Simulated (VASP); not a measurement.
# AlCo (CsCl type) (Pm-3m) in VASP: further runs

Runs on AlCo (CsCl type). Level: LDA. Tasks: single point, relaxation of cell and atoms.

Program: VASP 6.6.1. These are calculated values, not measurements. Logs are shortened: lines on timing, memory, paths and dates and some standing lists are left out, and cuts for length are marked.

## 1. The cell of the first run

The structure is cubic, space group Pm-3m (No. 221). Conventional cell: a = 2.794 Å, b = 2.794 Å, c = 2.794 Å, α = 90.00°, β = 90.00°, γ = 90.00°. Co (site symmetry m-3m) has 8 Al at 2.42 Å and 6 Co at 2.79 Å within 3.2 Å. Within 3.2 Å of Al (site symmetry m-3m) lie 8 Co at 2.42 Å and 6 Al at 2.79 Å.

## 2. Single point, LDA

The input, INCAR:

```
ALGO = Normal
EDIFF = 1E-6
ENCUT = 520
ISIF = 2
ISMEAR = -1
LASPH = True
LCHARG = False
LREAL = False
LWAVE = False
NBANDS = 13
NELM = 100
PREC = Accurate
SIGMA = 0.05
```

The input, KPOINTS:

```
k-points
0
Gamma
  16 16 16
```

The input, POSCAR:

```
AlCo
1.0
    2.7937509608      0.0000000000      0.0000000000
    0.0000000000      2.7937509608      0.0000000000
    0.0000000000      0.0000000000      2.7937509608
Co Al
1 1
Direct
    0.0000000000      0.0000000000      0.0000000000
    0.5000000000      0.5000000000      0.5000000000
```

Potentials or basis: VASP PAW LDA potentials, release 64 (Co, Al).

Run with:

```console
$ cat potpaw_LDA.64/Co/POTCAR potpaw_LDA.64/Al/POTCAR > POTCAR
$ mpirun -np 1 vasp_std > vasp.out
```

OUTCAR:

```text
EDIFF = 1E-6
   ENCUT = 520
   ISIF = 2
   ISMEAR = -1
   LASPH = True
   LREAL = False
   NELM = 100
   PREC = Accurate

 ion  position               nearest neighbor table
   1  0.000  0.000  0.000-   2 2.42   2 2.42   2 2.42   2 2.42   2 2.42   2 2.42   2 2.42   2 2.42

   2  0.500  0.500  0.500-   1 2.42   1 2.42   1 2.42   1 2.42   1 2.42   1 2.42   1 2.42   1 2.42

  LATTYP: Found a simple cubic cell.
 ALAT       =     2.7937509608

  Lattice vectors:

 A1 = (   2.7937509608,   0.0000000000,   0.0000000000)
 A2 = (   0.0000000000,   2.7937509608,   0.0000000000)
 A3 = (   0.0000000000,   0.0000000000,   2.7937509608)

Analysis of symmetry for initial positions (statically):
=====================================================================
 Subroutine PRICEL returns:
 Original cell was already a primitive cell.

 Routine SETGRP: Setting up the symmetry group for a
 simple cubic supercell.

 Subroutine GETGRP returns: Found 48 space group operations
 (whereof 48 operations were pure point group operations)
 out of a pool of 48 trial point group operations.

The static configuration has the point symmetry O_h .

Analysis of symmetry for dynamics (positions and initial velocities):
=====================================================================
 Subroutine PRICEL returns:
 Original cell was already a primitive cell.

 Routine SETGRP: Setting up the symmetry group for a
 simple cubic supercell.

 Subroutine GETGRP returns: Found 48 space group operations
 (whereof 48 operations were pure point group operations)
 out of a pool of 48 trial point group operations.

The dynamic configuration has the point symmetry O_h .

 Subroutine INISYM returns: Found 48 space group operations
 (whereof 48 operations are pure point group operations),
 and found     1 'primitive' translations

----------------------------------------------------------------------------------------

                                     Primitive cell

  volume of cell :      21.8054

  direct lattice vectors                    reciprocal lattice vectors
     2.793750961  0.000000000  0.000000000     0.357941711  0.000000000  0.000000000
     0.000000000  2.793750961  0.000000000     0.000000000  0.357941711  0.000000000
     0.000000000  0.000000000  2.793750961     0.000000000  0.000000000  0.357941711

  length of vectors
     2.793750961  2.793750961  2.793750961     0.357941711  0.357941711  0.357941711

  position of ions in fractional coordinates (direct lattice)
     0.000000000  0.000000000  0.000000000
     0.500000000  0.500000000  0.500000000

  ion indices of the primitive-cell ions
   primitive index   ion index
                 1           1
                 2           2

----------------------------------------------------------------------------------------

 KPOINTS: k-points

Automatic generation of k-mesh.
 Grid dimensions read from file:
 generate k-points for:   16   16   16

 Generating k-lattice:

  Cartesian coordinates                     Fractional coordinates (reciprocal lattice)
     0.022371357  0.000000000  0.000000000     0.062500000  0.000000000  0.000000000
     0.000000000  0.022371357  0.000000000     0.000000000  0.062500000  0.000000000
     0.000000000  0.000000000  0.022371357     0.000000000  0.000000000  0.062500000

  Length of vectors
     0.022371357  0.022371357  0.022371357

  Shift w.r.t. Gamma in fractional coordinates (k-lattice)
     0.000000000  0.000000000  0.000000000

 Subroutine IBZKPT returns following result:
 ===========================================

 Found    165 irreducible k-points:

 Following reciprocal coordinates:
            Coordinates               Weight
  0.000000  0.000000  0.000000      1.000000
  0.062500  0.000000  0.000000      6.000000
  0.125000  0.000000  0.000000      6.000000
  0.187500  0.000000  0.000000      6.000000
  0.250000  0.000000  0.000000      6.000000
  0.312500  0.000000  0.000000      6.000000
[... 16 lines left out ...]
  0.437500  0.125000  0.000000     24.000000
  0.500000  0.125000  0.000000     12.000000
 [... further k-points ...]
   k-points           NKPTS =    165   k-points in BZ     NKDIM =    165   number of bands    NBANDS=     13
   number of dos      NEDOS =    301   number of ions     NIONS =      2
   total plane-waves  NPLWV =  13824
   dimension x,y,z NGX =    24 NGY =   24 NGZ =   24
   dimension x,y,z NGXF=    48 NGYF=   48 NGZF=   48
   ions per type =               1   1
   NGX,Y,Z   is equivalent  to a cutoff of  14.28, 14.28, 14.28 a.u.
   NGXF,Y,Z  is equivalent  to a cutoff of  28.56, 28.56, 28.56 a.u.
 SYSTEM =  unknown system
   PREC   = accura    normal or accurate (medium, high low for compatibility)
   ISTART =      0    job   : 0-new  1-cont  2-samecut
   ICHARG =      2    charge: 1-file 2-atom 10-const
   ISPIN  =      1    spin polarized calculation?
   LNONCOLLINEAR =      F non collinear calculations
   LSORBIT =      F    spin-orbit coupling
   LASPH  =      T    aspherical Exc in radial PAW
   ENCUT  =  520.0 eV  38.22 Ry    6.18 a.u.   5.19  5.19  5.19*2*pi/ulx,y,z
   NELM   =    100;   NELMIN=  2; NELMDL= -5     # of ELM steps
   EDIFF  = 0.1E-05   stopping-criterion for ELM
   LREAL  =      F    real-space projection
   EDIFFG = 0.1E-04   stopping-criterion for IOM
   NSW    =      0    number of steps for IOM
   IBRION =     -1    ionic relax: 0-MD 1-quasi-New 2-CG
   NFREE  =      0    steps in history (QN), initial steepest desc. (CG)
   ISIF   =      2    stress and relaxation
   ISYM   =      2    0-nonsym 1-usesym 2-fastsym
   POTIM  = 0.5000    time-step for ionic-motion
   TEBEG  =    0.0;   TEEND  =   0.0 temperature during run
   PSTRESS=    0.0 pullay stress
   NELECT =      12.0000    total number of electrons
   NUPDOWN=      -1.0000    fix difference up-down
   EMIN   =  10.00;   EMAX   =-10.00  energy-range for DOS
   EFERMI =   0.00;   METHOD = LEGACY
   ISMEAR =    -1;   SIGMA  =   0.05  broadening in eV -4-tet -1-fermi 0-gaus
   EFERMI_NEDOS =   21; number of points for ismear=-14 and -15
   IALGO  =     38    algorithm
   IMIX   =      4    mixing-type and parameters
     AMIX     =   0.40;   BMIX     =  1.00
     AMIX_MAG =   1.60;   BMIX_MAG =  1.00
  volume/ion in A,a.u.               =      10.90        73.57
  Fermi-wavevector in a.u.,A,eV,Ry     =   1.341573  2.535205 24.488002  1.799817
  Thomas-Fermi vector in A             =   2.469796
   LORBIT       =      0    0 simple, 1 ext, 2 COOP (PROOUT), +10 PAW based schemes
   GGA     = CA    functional components
   LHFCALC =     F    Hartree Fock is set to
   AEXX    =    0.0000 exact exchange contribution
   IVDW    =     0    specifies the selected vdW correction
   LEPSILON=     F    determine dielectric tensor
   LRPA    =     F    only Hartree local field effects (RPA)
 non-spin polarized calculation
  energy-cutoff  :      520.00
  volume of cell :       21.81
 maximum number of plane-waves:       624
 NGX is ok and might be reduce to    24

 number of electron      12.0000001 magnetization

 Free energy of the ion-electron system (eV)
  ---------------------------------------------------
  ext. energy  EPLUGINS =         0.00000000
  ---------------------------------------------------
  free energy    TOTEN  =       -13.71228498 eV

  energy without entropy =      -13.70557544  energy(sigma->0) =      -13.70893021

 E-fermi :  11.1164     XC(G=0): -12.8068

 val. band max:       11.1073104405   @ k =   0.5000   0.4375   0.1875
 cond. band min:      11.1240969412   @ k =   0.4375   0.4375   0.1250
 fundamental gap:      0.0167865007
 Fermi energy:        11.1163683529

 k-point     1 :       0.0000    0.0000    0.0000
  band No.  band energies     occupation
      1      -0.2976      2.00000
      2       7.8549      2.00000
      3       7.8549      2.00000
      4      10.2400      2.00000
      5      10.2400      2.00000
      6      10.2400      2.00000
      7      17.3695      0.00000
      8      17.3695      0.00000
      9      17.3695      0.00000
     10      20.1913      0.00000
     11      20.1913      0.00000
     12      27.2992      0.00000
     13      33.3599      0.00000

 k-point     2 :       0.0625    0.0000    0.0000
  band No.  band energies     occupation
      1      -0.2203      2.00000
      2       7.8508      2.00000
      3       7.8770      2.00000
      4      10.1961      2.00000
      5      10.1961      2.00000
      6      10.2447      2.00000
      7      16.6063      0.00000
      8      17.4778      0.00000
      9      17.4778      0.00000
     10      20.1763      0.00000
     11      20.9050      0.00000
     12      27.5359      0.00000
     13      32.4789      0.00000

 k-point     3 :       0.1250    0.0000    0.0000
  band No.  band energies     occupation
      1       0.0104      2.00000
      2       7.8227      2.00000
      3       7.9409      2.00000
      4      10.0755      2.00000
      5      10.0755      2.00000
      6      10.2582      2.00000
      7      15.2448      0.00000
      8      17.7923      0.00000
      9      17.7923      0.00000
     10      20.1321      0.00000
     11      22.1019      0.00000
     12      28.2714      0.00000
     13      30.9792      0.00000

 k-point     4 :       0.1875    0.0000    0.0000
  band No.  band energies     occupation
      1       0.3911      2.00000
      2       7.7196      2.00000
      3       8.0388      2.00000
      4       9.9060      2.00000
      5       9.9060      2.00000
      6      10.2784      2.00000
      7      13.9015      0.00000
      8      18.2866      0.00000
      9      18.2866      0.00000
     10      20.0611      0.00000
     11      23.1773      0.00000
     12      29.4332      0.00000
     13      29.4393      0.00000

 k-point     5 :       0.2500    0.0000    0.0000
  band No.  band energies     occupation
      1       0.9159      2.00000
      2       7.4533      2.00000
      3       8.1578      2.00000
      4       9.7201      2.00000
      5       9.7201      2.00000
      6      10.3023      2.00000
      7      12.7783      0.00000
      8      18.9296      0.00000
      9      18.9296      0.00000
     10      19.9690      0.00000
     11      24.0637      0.00000
     12      27.9404      0.00000
     13      27.9404      0.00000
[... 257 lines left out ...]
 k-point    22 :       0.3750    0.1250    0.0000
  band No.  band energies     occupation
      1       2.6298      2.00000
      2       6.3294      2.00000
      3       8.4284      2.00000
      4       9.2774      2.00000
      5       9.4372      2.00000
      6      10.2034      2.00000
      7      11.6196      0.00009
      8      17.8064      0.00000
      9      20.7461      0.00000
     10      20.9396      0.00000
     11      23.9470      0.00000
     12      25.4284      0.00000
     13      27.1492      0.00000

 k-point    23 :       0.4375    0.1250    0.0000
  band No.  band energies     occupation
      1       3.4992      2.00000
      2       5.4171      2.00000
      3       8.5270      2.00000
      4       9.2068      2.00000
      5       9.3497      2.00000
      6      10.2186      2.00000
      7      11.3630      0.01430
      8      18.4190      0.00000
      9      20.3105      0.00000
     10      21.8617      0.00000
     11      23.5125      0.00000
     12      24.2413      0.00000
     13      27.8084      0.00000

 k-point    24 :       0.5000    0.1250    0.0000
  band No.  band energies     occupation
      1       4.3572      2.00000
      2       4.5350      2.00000
      3       8.5656      2.00000
      4       9.1780      2.00000
      5       9.3196      2.00000
      6      10.2240      2.00000
      7      11.2894      0.06086
      8      18.7569      0.00000
      9      20.0211      0.00000
     10      22.5527      0.00000
     11      23.3800      0.00000
     12      23.4627      0.00000
     13      28.1843      0.00000

 [... further k-points ...]

------------------------ aborting loop because EDIFF is reached ----------------------------------------

  FORCE on cell =-STRESS in cart. coord.  units (eV):
  Direction    XX          YY          ZZ          XY          YZ          ZX
  --------------------------------------------------------------------------------------
  -------------------------------------------------------------------------------------
  Total        0.0499897      0.0499897      0.0499897      0.0000000      0.0000000      0.0000000
  in kB        3.6730583      3.6730583      3.6730583      0.0000000      0.0000000      0.0000000
  external PRESSURE =       3.6730583 kB  Pullay stress =       0.0000000 kB

 VOLUME and BASIS-vectors are now :
 -----------------------------------------------------------------------------
  energy-cutoff  :      520.00
  volume of cell :       21.81
      direct lattice vectors                 reciprocal lattice vectors
     2.793750961  0.000000000  0.000000000     0.357941711  0.000000000  0.000000000
     0.000000000  2.793750961  0.000000000     0.000000000  0.357941711  0.000000000
     0.000000000  0.000000000  2.793750961     0.000000000  0.000000000  0.357941711

 POSITION                                       TOTAL-FORCE (eV/Angst)
 -----------------------------------------------------------------------------------
      0.00000      0.00000      0.00000         0.000000      0.000000      0.000000
      1.39688      1.39688      1.39688         0.000000      0.000000      0.000000
 -----------------------------------------------------------------------------------
    total drift:                                0.000000      0.000000      0.000000

  FREE ENERGIE OF THE ION-ELECTRON SYSTEM (eV)
  ---------------------------------------------------
  free  energy   TOTEN  =       -13.7122849754 eV

  energy  without entropy=      -13.7055754364  energy(sigma->0) =      -13.70893021
```

It took 20 s on 1 thread of Intel Xeon Platinum 8488C (Sapphire Rapids), shared host; peak memory 0.17 GiB.

What came out:

| Quantity | Value |
| --- | --- |
| Free energy | -13.7123 eV |
| Pressure | 0.4 GPa |
| Band gap on the k mesh | zero (bands 6 and 7 overlap by 2.72 eV) |

Levels at points of the mesh, in eV from the Fermi level:
```csv
k point,band 4,band 5,band 6,band 7,band 8,band 9
"(0.00, 0.00, 0.00)",-0.88,-0.88,-0.88,6.25,6.25,6.25
"(0.50, 0.00, 0.00)",-1.83,-1.83,-0.75,0.18,8.56,10.93
"(0.50, 0.50, 0.00)",-2.73,-1.61,-1.61,-0.29,2.60,3.87
"(0.50, 0.50, 0.50)",-0.25,-0.25,2.43,2.43,2.43,4.59
```

Caveat: the run has no spin polarisation. Spin polarisation is off, so any magnetic state and its effect on volume and gap are missing.

## 3. Relaxation of cell and atoms, LDA

This run uses another cell than the first one, of 10.83 Å³/atom.

The input, INCAR:

```
SYSTEM = AlCo
PREC     = Accurate       ! precision mode
ENCUT    = 600            ! plane-wave cutoff, eV
EDIFF    = 1E-6           ! SCF threshold, eV
ISMEAR   = -1             ! smearing method
SIGMA    = 0.05           ! smearing width, eV
LREAL    = .FALSE.        ! projectors in reciprocal space
LASPH    = .TRUE.         ! aspherical terms in the spheres
NELM     = 100            ! most SCF steps
ALGO     = Normal         ! electronic algorithm
ISIF     = 3              ! what is computed and relaxed
LWAVE    = .FALSE.        ! write WAVECAR
LCHARG   = .FALSE.        ! write CHGCAR
GGA      = CA             ! functional
IBRION   = 2              ! ionic algorithm
NSW      = 60             ! ionic steps
EDIFFG   = -0.005         ! ionic threshold
```

The input, KPOINTS:

```
Automatic mesh
0
G
  16 16 16
  0 0 0
```

The input, POSCAR:

```
AlCo
1.0
    2.7872129973      0.0000000000      0.0000000000
    0.0000000000      2.7872129973      0.0000000000
    0.0000000000      0.0000000000      2.7872129973
Co Al
1 1
Direct
    0.0000000000      0.0000000000      0.0000000000
    0.5000000000      0.5000000000      0.5000000000
```

Potentials or basis: VASP PAW LDA potentials, release 64 (Co, Al).

Run with:

```console
$ cat potpaw_LDA.64/Co/POTCAR potpaw_LDA.64/Al/POTCAR > POTCAR
$ mpirun -np 1 vasp_std > vasp.out
```

Wall time 34 s (1 thread of Intel Xeon Platinum 8488C (Sapphire Rapids), shared host); peak memory 0.17 GiB.

It converged, with:

```yaml
Free_energy: -13.7123 eV
Relaxed_volume: 10.92 Å³/atom
Relaxed_cell: a = 2.795 Å, b = 2.795 Å, c = 2.795 Å, α = 90.00°, β = 90.00°, γ = 90.00°
Space_group_after_relaxing_to_0.1_Å: Pm-3m (No. 221)
Energy_gained_by_relaxing: 0.5 meV/atom
Ionic_steps: 3
Pressure_after_relaxing: 0.1 GPa
Band_gap_on_the_k_mesh: zero (bands 6 and 7 overlap by 2.72 eV)
```

The path:
```tsv
step	energy change (eV)	largest force (eV/Å)	pressure (GPa)	volume (Å³)
1	0.0000	0.0000	1.82	21.65
2	0.0002	0.0000	-1.90	22.04
3	-0.0010	0.0000	0.07	21.84
```

Final structure:
```yaml
crystal:
  lattice:
    - [2.79519, 0.00000, 0.00000]
    - [0.00000, 2.79519, 0.00000]
    - [0.00000, 0.00000, 2.79519]
  atoms:
    - { symbol: Co, position: [0.00000, 0.00000, 0.00000] }
    - { symbol: Al, position: [0.50000, 0.50000, 0.50000] }
```

Levels at points of the mesh, in eV from the Fermi level:
| k point | band 4 | band 5 | band 6 | band 7 | band 8 | band 9 |
| --- | --- | --- | --- | --- | --- | --- |
| (0.00, 0.00, 0.00) | -0.87 | -0.87 | -0.87 | 6.25 | 6.25 | 6.25 |
| (0.50, 0.00, 0.00) | -1.82 | -1.82 | -0.75 | 0.18 | 8.56 | 10.92 |
| (0.50, 0.50, 0.00) | -2.73 | -1.61 | -1.61 | -0.29 | 2.59 | 3.86 |
| (0.50, 0.50, 0.50) | -0.25 | -0.25 | 2.43 | 2.43 | 2.43 | 4.58 |

Caveat: the run has no spin polarisation. Spin polarisation is off, so any magnetic state and its effect on volume and gap are missing.

## 4. Single point, LDA

The input, INCAR:

```
PREC = Accurate
ENCUT = 520
EDIFF = 1E-7
ISMEAR = -1
SIGMA = 0.05
LREAL = False
LASPH = True
NELM = 80
ALGO = Normal
ISIF = 2
LWAVE = False
LCHARG = False
NBANDS = 20
```

The input, KPOINTS:

```
Automatic mesh
0
Gamma
  15 10 10
```

The input, POSCAR:

```
AlCo
1.0
    0.0000000000      0.0000000000      2.7937509608
    2.7937509608     -2.7937509608      0.0000000000
    2.7937509608      2.7937509608      0.0000000000
Co Al
2 2
Direct
    0.0000000000      0.0000000000      0.0000000000
    0.0000000000      0.5000000000      0.5000000000
    0.5000000000      0.5000000000      0.0000000000
    0.5000000000      0.0000000000      0.5000000000
```

Run with:

```console
$ cat potpaw_LDA.64/Co/POTCAR potpaw_LDA.64/Al/POTCAR > POTCAR
$ mpirun -np 1 vasp_std > vasp.out
```

Run time: 62 s. Hardware: 1 thread of Intel Xeon Platinum 8488C (Sapphire Rapids), shared host; peak memory 0.24 GiB.

It converged, with:

```
Free energy            : -27.4248 eV
Pressure               : 0.4 GPa
Band gap on the k mesh : zero (bands 12 and 13 overlap by 0.98 eV)
```

Levels at points of the mesh, in eV from the Fermi level:
| k point | band 10 | band 11 | band 12 | band 13 | band 14 | band 15 |
| --- | --- | --- | --- | --- | --- | --- |
| (0.00, 0.00, 0.00) | -0.87 | -0.87 | -0.87 | -0.28 | 2.61 | 3.87 |
| (0.00, 0.50, 0.00) | -1.36 | -1.24 | -1.24 | 1.81 | 1.81 | 3.70 |
| (0.00, 0.50, 0.50) | -1.82 | -0.75 | -0.75 | 0.19 | 0.19 | 8.57 |

Caveat: the run has no spin polarisation.

## 5. Summary

```tsv
task	cell	k mesh	cutoff (eV)	gap on the mesh (eV)	pressure (GPa)
single point	a = 2.794 Å, 2 atoms, atomic positions A	16 × 16 × 16	520	none	0.4
relaxation of cell and atoms	relaxed from a = 2.787 Å, 2 atoms, atomic positions A	16 × 16 × 16	600	none	0.1
single point	a = 2.794, b = 3.951, c = 3.951 Å, 4 atoms, atomic positions B	15 × 10 × 10	520	none	0.4
```

Alike in all rows: level LDA; potentials or basis VASP PAW LDA potentials, release 64 (Co, Al); no spin polarisation; smearing fermi-dirac 0.05 eV.

Caveats: the run has no spin polarisation.

Total energies depend on the potentials used, so only differences within one code and one set of settings carry meaning.

The gap in the log of VASP goes by the Fermi energy; the results here count the filled bands.